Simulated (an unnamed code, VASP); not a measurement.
# One calculation of TaW5, two programs

File INCAR:

```
SYSTEM = TaW5
ALGO     = Normal         ! electronic algorithm
EDIFF    = 1E-6           ! SCF threshold, eV
ENCUT    = 500            ! plane-wave cutoff, eV
GGA      = PE             ! functional
GGA_COMPAT= .FALSE.      
ISIF     = 2              ! what is computed and relaxed
ISMEAR   = 0              ! smearing method
LASPH    = .TRUE.         ! aspherical terms in the spheres
LCHARG   = .FALSE.        ! write CHGCAR
LREAL    = .FALSE.        ! projectors in reciprocal space
LWAVE    = .FALSE.        ! write WAVECAR
NBANDS   = 50             ! bands
NELM     = 120            ! most SCF steps
PREC     = Accurate       ! precision mode
SIGMA    = 0.1            ! smearing width, eV
```

Contents of KPOINTS:

```
k-points
0
G
  12 12 4
  0 0 0
```

The input POSCAR:

```
TaW5
1.0
    3.1984602000      0.0000000000      0.0000000000
    0.0000000000      3.1984602000      0.0000000000
    0.0000000000      0.0000000000      9.6333366000
Ta W
1 5
Direct
    0.5000000000      0.5000000000      0.5000000000
    0.0000000000      0.0000000000      0.0000000000
    0.5000000000      0.5000000000      0.1652670000
    0.0000000000      0.0000000000      0.3285640000
    0.0000000000      0.0000000000      0.6714360000
    0.5000000000      0.5000000000      0.8347330000
```

Input for the unnamed code:

```yaml
crystal:
  lattice:
    - [3.1984602, 0.0, 0.0]
    - [0.0, 3.1984602, 0.0]
    - [0.0, 0.0, 9.6333366]
  atoms:
    - { symbol: Ta, position: [0.5, 0.5, 0.5] }
    - { symbol: W, position: [0.0, 0.0, 0.0] }
    - { symbol: W, position: [0.5, 0.5, 0.165267] }
    - { symbol: W, position: [0.0, 0.0, 0.328564] }
    - { symbol: W, position: [0.0, 0.0, 0.671436] }
    - { symbol: W, position: [0.5, 0.5, 0.834733] }
basis:
  ecutwfc: 420
kpoints:
  mp_grid: { grid: [12, 12, 4] }
  band_path:
    path:
      - [[0.0, 0.0, 0.0], [0.0, 0.5, 0.0], [0.5, 0.5, 0.0], [0.0, 0.0, 0.0], [0.0, 0.0, 0.5], [0.0, 0.5, 0.5], [0.5, 0.5, 0.5], [0.0, 0.0, 0.5]]
      - [[0.0, 0.5, 0.0], [0.0, 0.5, 0.5]]
      - [[0.5, 0.5, 0.0], [0.5, 0.5, 0.5]]
    npoints: 14
hamiltonian:
  xc: pbe
scf:
  occupations: { method: gaussian, width: 0.1 }
  n_extra_bands: 15
output:
  forces: true
  stress: true
  eigenvalues: true
  populations: true
  dos: { projected: true, de: 0.02, nscf_kmesh: { grid: [15, 15, 5] } }
  bader: true
  write_density: true
  write_potential: true
  elf: true
  volumetric_format: npy
```

Alike in both runs: task single point; functional PBE; k mesh 12 × 12 × 4; occupations gaussian, width 0.1 eV; no spin polarisation.

|  | VASP | unnamed code |
| --- | --- | --- |
| version | VASP 6.6.1 | unnamed code |
| potentials or method | VASP PAW PBE potentials, release 64 (Ta_pv, W_sv) | scalar-relativistic, plane waves, PAW |
| plane-wave cutoff (eV) | 500 | 420 |
| valence electrons in the cell | 81 | 83 |

```tsv
	VASP	unnamed code	unnamed code less VASP
gap on the k mesh at the Fermi level (eV)	none	none	-
pressure (GPa)	0.4	0.0	-0.42
rms of the force components (eV/Å)	0.005	0.001	-0.0037
```

Atom by atom the forces differ by 0.004 eV/Å (rms over components). A gap of «none» marks a metal or a gap that the smearing closes. VASP's potentials hold 81 valence electrons a cell and the unnamed code's 83, so a difference there can come from the potentials and not from the codes.

Neither program's run includes spin-orbit coupling.

Run times:

|  | unnamed code | VASP |
| --- | --- | --- |
| wall time | 39 s | not given |
| run on | 4 threads | 1 core |
| processor | Intel Xeon Platinum 8259CL (Skylake/Cascade Lake) | virtual AMD Turin |
| launch command | `dft run input.yaml --threads 4 --pin off --max-ram 8192MiB --backend cpu --events-out ev --progress --plain --runs-dir out` | `mpirun -np 1 vasp_std > vasp.out` |

Each run was timed once on a shared host, so it is rough. A time includes anything else that the run computed. The unnamed code was a development build.
